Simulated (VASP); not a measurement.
# PrScO (P4/mmm) in VASP: vibrations by perturbation theory with PBE

Aim: the vibrations by perturbation theory of PrScO with PBE.

Everything below comes from runs of VASP 6.6.1. Logs are shortened: lines on timing, memory, paths and dates and some standing lists are left out, and cuts for length are marked.

## Step 1: The cell of the first run

The structure is tetragonal, space group P4/mmm (No. 123). Conventional cell: a = 3.719 Å, b = 3.719 Å, c = 4.222 Å, α = 90.00°, β = 90.00°, γ = 90.00°. Pr (site symmetry 4/mmm) has 4 O at 2.63 Å and 8 Sc at 3.37 Å within 3.5 Å. Sc (site symmetry 4/mmm) has 2 O at 2.11 Å within 2.8 Å. O (site symmetry 4/mmm) has 2 Sc at 2.11 Å and 4 Pr at 2.63 Å within 2.8 Å.

## Step 2: Vibrations by perturbation theory, PBE

Contents of INCAR:

```
PREC = Accurate ; ENCUT = 600
EDIFF = 1E-8 ; ISMEAR = 0
SIGMA = 0.1 ; LREAL = False
LASPH = True ; NELM = 200
ALGO = Normal ; ISIF = 2
LWAVE = False ; LCHARG = False
GGA = PE ; NBANDS = 21
IBRION = 8 ; NSW = 1
GGA_COMPAT = False ; LMAXMIX = 6
```

Contents of KPOINTS:

```
Automatic mesh
0
Gamma
  10 10 8
```

Contents of POSCAR:

```
PrScO
1.0
    3.7187184948      0.0000000000      0.0000000000
    0.0000000000      3.7187184948      0.0000000000
    0.0000000000      0.0000000000      4.2220819281
Pr Sc O
1 1 1
Direct
    0.0000000000      0.0000000000      0.5000000000
    0.5000000000      0.5000000000      0.0000000000
    0.5000000000      0.5000000000      0.5000000000
```

Potentials or basis: VASP PAW PBE potentials, release 64 (Pr_3, Sc_sv, O), 4f in core.

Command:

```bash
cat potpaw_PBE.64/Pr_3/POTCAR potpaw_PBE.64/Sc_sv/POTCAR potpaw_PBE.64/O/POTCAR > POTCAR
mpirun -np 1 vasp_std > vasp.out
```

OUTCAR:

```text
PREC = Accurate
   ENCUT = 600
   EDIFF = 1E-8
   ISMEAR = 0
   LREAL = False
   LASPH = True
   NELM = 200
   ISIF = 2
   GGA = PE
   IBRION = 8
   NSW = 1

 ion  position               nearest neighbor table
   1  0.000  0.000  0.500-   3 2.63   3 2.63   3 2.63   3 2.63   2 3.37   2 3.37   2 3.37   2 3.37
                             2 3.37   2 3.37   2 3.37   2 3.37
   2  0.500  0.500  0.000-   3 2.11   3 2.11   1 3.37   1 3.37   1 3.37   1 3.37   1 3.37   1 3.37
                             1 3.37   1 3.37
   3  0.500  0.500  0.500-   2 2.11   2 2.11   1 2.63   1 2.63   1 2.63   1 2.63

  LATTYP: Found a simple tetragonal cell.
 ALAT       =     3.7187184948
 C/A-ratio  =     1.1353593809

  Lattice vectors:

 A1 = (   3.7187184948,   0.0000000000,   0.0000000000)
 A2 = (   0.0000000000,   3.7187184948,   0.0000000000)
 A3 = (   0.0000000000,   0.0000000000,   4.2220819281)

Analysis of symmetry for initial positions (statically):
=====================================================================
 Subroutine PRICEL returns:
 Original cell was already a primitive cell.

 Routine SETGRP: Setting up the symmetry group for a
 simple tetragonal supercell.

 Subroutine GETGRP returns: Found 16 space group operations
 (whereof 16 operations were pure point group operations)
 out of a pool of 16 trial point group operations.

The static configuration has the point symmetry D_4h.

Analysis of symmetry for dynamics (positions and initial velocities):
=====================================================================
 Subroutine PRICEL returns:
 Original cell was already a primitive cell.

 Routine SETGRP: Setting up the symmetry group for a
 simple tetragonal supercell.

 Subroutine GETGRP returns: Found 16 space group operations
 (whereof 16 operations were pure point group operations)
 out of a pool of 16 trial point group operations.

The dynamic configuration has the point symmetry D_4h.

 Subroutine INISYM returns: Found 16 space group operations
 (whereof 16 operations are pure point group operations),
 and found     1 'primitive' translations

----------------------------------------------------------------------------------------

                                     Primitive cell

  volume of cell :      58.3866

  direct lattice vectors                    reciprocal lattice vectors
     3.718718495  0.000000000  0.000000000     0.268909841  0.000000000  0.000000000
     0.000000000  3.718718495  0.000000000     0.000000000  0.268909841  0.000000000
     0.000000000  0.000000000  4.222081928     0.000000000  0.000000000  0.236849975

  length of vectors
     3.718718495  3.718718495  4.222081928     0.268909841  0.268909841  0.236849975

  position of ions in fractional coordinates (direct lattice)
     0.000000000  0.000000000  0.500000000
     0.500000000  0.500000000  0.000000000
     0.500000000  0.500000000  0.500000000

  ion indices of the primitive-cell ions
   primitive index   ion index
                 1           1
                 2           2
                 3           3

----------------------------------------------------------------------------------------

 KPOINTS: Automatic mesh

Automatic generation of k-mesh.
 Grid dimensions read from file:
 generate k-points for:   10   10    8
[... 90 lines left out ...]
   LHFCALC =     F    Hartree Fock is set to
   AEXX    =    0.0000 exact exchange contribution
   IVDW    =     0    specifies the selected vdW correction
   LEPSILON=     F    determine dielectric tensor
   LRPA    =     F    only Hartree local field effects (RPA)
 non-spin polarized calculation
 Gauss-broadening in eV      SIGMA  =   0.10
  energy-cutoff  :      600.00
  volume of cell :       58.39
 maximum number of plane-waves:      1985
 NGX is ok and might be reduce to    30
   NGX = 15   NGY = 15   NGZ = 17

--------------------------------------- Ionic step        1  -------------------------------------------

 number of electron      27.9999997 magnetization

 Free energy of the ion-electron system (eV)
  ---------------------------------------------------
  ext. energy  EPLUGINS =         0.00000000
  ---------------------------------------------------
  free energy    TOTEN  =       -21.88041920 eV

  energy without entropy =      -21.87530375  energy(sigma->0) =      -21.87786147

 E-fermi :   4.9217     XC(G=0): -10.5505

 val. band max:        4.8775486992   @ k =   0.3000   0.1000   0.3750
 cond. band min:       4.9384352678   @ k =   0.1000   0.1000   0.5000
 fundamental gap:      0.0608865686
 Fermi energy:         4.9216525136

 k-point     1 :       0.0000    0.0000    0.0000
  band No.  band energies     occupation
      1     -44.6528      2.00000
      2     -31.4066      2.00000
      3     -23.3856      2.00000
      4     -23.2765      2.00000
      5     -23.2765      2.00000
      6     -14.6425      2.00000
[... 565 lines left out ...]
     20       8.1831      0.00000
     21       9.3005      0.00000

 [... further k-points ...]
[... 5 lines left out ...]
  --------------------------------------------------------------------------------------
  -------------------------------------------------------------------------------------
  Total       -0.0102086     -0.0102086      0.3145570      0.0000000      0.0000000      0.0000000
  in kB       -0.2801332     -0.2801332      8.6317062      0.0000000      0.0000000      0.0000000
  external PRESSURE =       2.6904799 kB  Pullay stress =       0.0000000 kB

 VOLUME and BASIS-vectors are now :
 -----------------------------------------------------------------------------
  energy-cutoff  :      600.00
  volume of cell :       58.39
      direct lattice vectors                 reciprocal lattice vectors
     3.718718495  0.000000000  0.000000000     0.268909841  0.000000000  0.000000000
     0.000000000  3.718718495  0.000000000     0.000000000  0.268909841  0.000000000
     0.000000000  0.000000000  4.222081928     0.000000000  0.000000000  0.236849975

 POSITION                                       TOTAL-FORCE (eV/Angst)
 -----------------------------------------------------------------------------------
      0.00000      0.00000      2.11104         0.000000      0.000000      0.000000
      1.85936      1.85936      0.00000         0.000000      0.000000      0.000000
      1.85936      1.85936      2.11104         0.000000      0.000000      0.000000
 -----------------------------------------------------------------------------------
    total drift:                                0.000000      0.000000     -0.000000

  FREE ENERGIE OF THE ION-ELECTRON SYSTEM (eV)
  ---------------------------------------------------
  free  energy   TOTEN  =       -21.8804191960 eV

  energy  without entropy=      -21.8753037528  energy(sigma->0) =      -21.87786147

[... ionic steps 2 to 9 ...]

--------------------------------------- Ionic step       10  -------------------------------------------

------------------------ aborting loop because EDIFF is reached ----------------------------------------

[... ionic steps 11 to 11 ...]

--------------------------------------- Ionic step       12  -------------------------------------------

 Free energy of the ion-electron system (eV)
  ---------------------------------------------------
  ---------------------------------------------------
  free energy    TOTEN  =        -0.37699211 eV

  energy without entropy =       -0.37699210

------------------------ aborting loop because EDIFF is reached ----------------------------------------

 INTERNAL STRAIN TENSOR  FOR ION    3  DIRECTION 3   (eV/Angst):
 -----------------------------------------------------------------------------
     0.00133  0.00000  0.00000
     0.00000  0.00133 -0.00000
     0.00000 -0.00000  0.00524

 INTERNAL STRAIN TENSOR FOR ION    3 for displacements in x,y,z  (eV/Angst):
          X           Y           Z          XY          YZ          ZX
  --------------------------------------------------------------------------------
  x     0.00000     0.00000     0.00000     0.00000     0.00000     0.00000
  y     0.00000     0.00000     0.00000     0.00000     0.00000     0.00000
  z     0.00000     0.00000     0.00000     0.00000     0.00000     0.00000

 SECOND DERIVATIVES (NOT SYMMETRIZED)
 ------------------------------------
               1X          1Y          1Z          2X          2Y          2Z          3X          3Y          3Z
  1X    -6.491634    0.000000    0.000000    3.704827    0.000000    0.000000    2.786807    0.000000    0.000000
  1Y     0.000000   -6.491634    0.000000    0.000000    3.704827    0.000000    0.000000    2.786807    0.000000
  1Z     0.000000   -0.000000   -5.005446    0.000000   -0.000000    3.088180    0.000000   -0.000000    1.917265
  2X     3.704550    0.000000    0.000000   -6.315415    0.000000    0.000000    2.610865    0.000000    0.000000
  2Y     0.000000    3.704550    0.000000    0.000000   -6.315415    0.000000    0.000000    2.610865    0.000000
  2Z     0.000000    0.000000    3.078315    0.000000    0.000000  -10.291423    0.000000    0.000000    7.213108
  3X     2.776440    0.000000    0.000000    2.599516    0.000000    0.000000   -5.375956    0.000000    0.000000
  3Y     0.000000    2.776440    0.000000    0.000000    2.599516    0.000000    0.000000   -5.375956    0.000000
  3Z     0.000000   -0.000000    1.909362    0.000000   -0.000000    7.213836   -0.000000    0.000000   -9.123198

 Eigenvectors and eigenvalues of the dynamical matrix
 ----------------------------------------------------

   1 f  =   13.251418 THz    83.261112 2PiTHz  442.019710 cm-1    54.803435 meV
             X         Y         Z           dx          dy          dz
      0.000000  0.000000  2.111041    -0.000000    0.000000   -0.024525
      1.859359  1.859359  0.000000    -0.000000    0.000000   -0.479866
      1.859359  1.859359  2.111041     0.000000   -0.000000    0.876999
[... 43 lines left out ...]
   9 f/i=    0.005154 THz     0.032381 2PiTHz    0.171905 cm-1     0.021314 meV
             X         Y         Z           dx          dy          dz
      0.000000  0.000000  2.111041     0.824632    0.133458   -0.000000
      1.859359  1.859359  0.000000     0.465762    0.075379   -0.000000
      1.859359  1.859359  2.111041     0.278432    0.045061   -0.000000

--------------------------------------------------------------------------------------------------------

 ELASTIC MODULI CONTR FROM IONIC RELAXATION (kBar)
 Direction    XX          YY          ZZ          XY          YZ          ZX
 --------------------------------------------------------------------------------
 XX           0.0000      0.0000      0.0000      0.0000      0.0000      0.0000
 YY           0.0000      0.0000      0.0000      0.0000      0.0000      0.0000
 ZZ           0.0000      0.0000      0.0000      0.0000      0.0000      0.0000
 XY           0.0000      0.0000      0.0000      0.0000      0.0000      0.0000
 YZ           0.0000      0.0000      0.0000      0.0000      0.0000      0.0000
 ZX           0.0000      0.0000      0.0000      0.0000      0.0000      0.0000
 --------------------------------------------------------------------------------
```

It took 21 min on 1 thread of Intel Xeon 6975P-C (Granite Rapids), shared host; peak memory 0.71 GiB.

What came out:

| Property | Result |
| --- | --- |
| Highest phonon frequency at Γ, LO-TO splitting left out | 442 cm⁻¹ |

Phonon frequencies in cm⁻¹ (negative: imaginary):
| q point | frequencies |
| --- | --- |
| (0.000, 0.000, 0.000) | 0 0 0 178 197 197 322 322 442 |

Caveat: spin-orbit coupling is left out, which moves the levels of the heavy elements; the 4f electrons are frozen in the core, so they carry no moment and show no levels; the run has no spin polarisation.
